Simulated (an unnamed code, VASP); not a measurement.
## TiSi12N16 in VASP and in the unnamed code

```
Si N Ti
1.0
     7.66339    0.00000    0.00000
    -3.83169    6.63669    0.00000
     0.00000    0.00000    5.85228
Si N Ti
12 16 1
Direct
  0.22668 0.81931 0.37215
  0.40660 0.22660 0.12749
  0.81938 0.59191 0.12747
  0.17921 0.40651 0.37214
  0.59201 0.77183 0.37212
  0.77193 0.17913 0.12749
  0.22351 0.82128 0.87860
  0.40147 0.22344 0.62103
  0.82132 0.59703 0.62100
  0.17726 0.40141 0.87860
  0.59713 0.77501 0.87859
  0.77507 0.17716 0.62101
  0.33263 0.66589 0.37784
  0.66598 0.33255 0.12182
  0.96428 0.66711 0.37364
  0.29637 0.96420 0.12600
  0.66717 0.70210 0.12596
  0.33142 0.29633 0.37365
  0.03433 0.33132 0.12598
  0.70227 0.03424 0.37362
  0.33263 0.66591 0.87745
  0.66597 0.33255 0.62216
  0.95850 0.67800 0.87564
  0.27973 0.95844 0.62396
  0.67806 0.71878 0.62396
  0.32052 0.27965 0.87566
  0.04008 0.32047 0.62397
  0.71883 0.04002 0.87567
  0.99928 0.99923 0.74980
```

Alike in both runs: functional PBE; k mesh 1 × 1 × 1; occupations fermi-dirac, width 0.01 eV; no spin polarisation.

The unnamed code relaxed the structure, and its values are those at the end. VASP's run is a single point on that final structure, the one shown.

|  | VASP | unnamed code |
| --- | --- | --- |
| version | VASP 6.6.1 | unnamed code |
| potentials or method | VASP PAW PBE potentials, release 64 (Si, N, Ti_sv), cutoff 520 eV | plane-wave PAW DFT |
| valence electrons in the cell | 140 | 140 |

```csv
,VASP,unnamed code,unnamed code less VASP
rms of the force components (eV/Å),0.004,0.002,-0.0027
```

Run times:

|  | VASP | unnamed code |
| --- | --- | --- |
| wall time | not given | 3.6 s |
| run on | 1 core | 8 threads |
| processor | Intel Xeon Platinum 8375C (Ice Lake) | AMD EPYC 7R43 (Zen 3) |
| launch command | `mpirun -np 1 vasp_gam > vasp.out` | `dft run input.yaml --threads 8 --pin off --max-ram 18841MiB --backend cpu --events-out ev --progress --plain --runs-dir out` |

Each time is that of a single run on a shared host, so it is rough. The unnamed code's time covers its whole relaxation, of 5 steps. The unnamed code was a development build.
